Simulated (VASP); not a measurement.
Wanted: the native input for a VASP 6.6.1 run.

```
Task                   : single point
Functional             : PBE
Potentials or basis    : VASP PAW PBE potentials, release 64 (Al, N)
Cutoff                 : 600 eV
k mesh                 : 6 × 6 × 4
Occupations            : gaussian, width 0.01 eV
Spin                   : no spin polarisation
Dipole correction      : no
Further INCAR settings : ALGO = Normal; EDIFF = 1e-06; NBANDS = 16
```

The structure of AlN lies in POSCAR:

```
AlN
1.0
    3.1066937622      0.0000000000      0.0000000000
   -1.5533468811      2.6904757198      0.0000000000
    0.0000000000      0.0000000000      4.9785915530
Al N
2 2
Direct
    0.3333333333      0.6666666667     -0.0032954729
    0.6666666667      0.3333333333      0.4967045271
    0.3333333333      0.6666666667      0.3782954729
    0.6666666667      0.3333333333      0.8782954729
```

The input as run:

INCAR

```
SYSTEM = AlN
PREC = Accurate
ENCUT = 600
EDIFF = 1E-6
ISMEAR = 0
SIGMA = 0.01
LREAL = .False.
LASPH = .True.
NELM = 120
ALGO = Normal
ISIF = 2
LWAVE = .False.
LCHARG = .False.
GGA = PE
NBANDS = 16
GGA_COMPAT = .False.
```

KPOINTS

```
Automatic mesh
0
Gamma
  6 6 4
  0 0 0
```

Potentials or basis: VASP PAW PBE potentials, release 64 (Al, N).

Launch:

```bash
$ cat potpaw_PBE.64/Al/POTCAR potpaw_PBE.64/N/POTCAR > POTCAR
$ mpirun -np 1 vasp_std > vasp.out
```

It gave:

- Pressure: 4.3 GPa
- Largest force: 0.010 eV/Å
- Band gap on the k mesh: 4.24 eV, direct

Wall time 31 s on 1 thread of Intel Xeon 8259CL, on a shared host, peak memory 0.17 GiB.
